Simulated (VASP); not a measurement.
Runs of VASP 6.6.1 on W. The structure is that of space group Im-3m (No. 229), or close to it. The cells are those of the table. 

| cell | further INCAR settings | gap on the mesh (eV) | pressure (GPa) |
| --- | --- | --- | --- |
| a = 2.760, b = 2.760, c = 3.201 Å, angles 54.6, 54.6, 70.9°, 1 atom | ALGO = Fast; EDIFF = 1e-06; NBANDS = 13 | none | (a) |
| a = 2.803, b = 2.803, c = 3.195 Å, angles 55.3, 55.3, 69.5°, 1 atom | ALGO = Fast; EDIFF = 1e-06; NBANDS = 13 | none | -24.4 |
| a = 2.802, b = 2.802, c = 3.250 Å, angles 54.6, 54.6, 70.9°, 1 atom | ALGO = Fast; EDIFF = 1e-06; NBANDS = 13 | none | -24.6 |
| a = 2.746, b = 2.746, c = 3.130 Å, angles 55.3, 55.3, 69.5°, 1 atom | ALGO = Fast; EDIFF = 1e-07; NBANDS = 13 | none | -8.4 |

Alike in all rows: task single point; level LDA; potentials or basis VASP PAW LDA potentials, release 64 (W_sv); no spin polarisation; k mesh 22 × 22 × 22; cutoff (eV) 520; smearing gaussian 0.15 eV.

Problem. Fill in the values left out.

Solution. (a) -13.1.

Caveats: spin-orbit coupling is left out, which moves the levels of the heavy elements; the cell stands under tension (at least some runs); the stress differs along the axes, from -31 to -21 GPa (at least some runs); the stress differs along the axes, from -16 to -5 GPa (at least some runs).

A k mesh can miss the band edges, and the runs leave out spin-orbit coupling on W.

A gap of «none» marks levels without a gap at the run's occupations.

Run times: 4 timed runs behind this (LDA single point) took 94 s to 1.9 min of wall time each, on one MPI rank of Intel Xeon Platinum 8488C (Sapphire Rapids). Launch command: `mpirun -np 1 vasp_std > vasp.out`. The hosts were shared, so the times are rough.
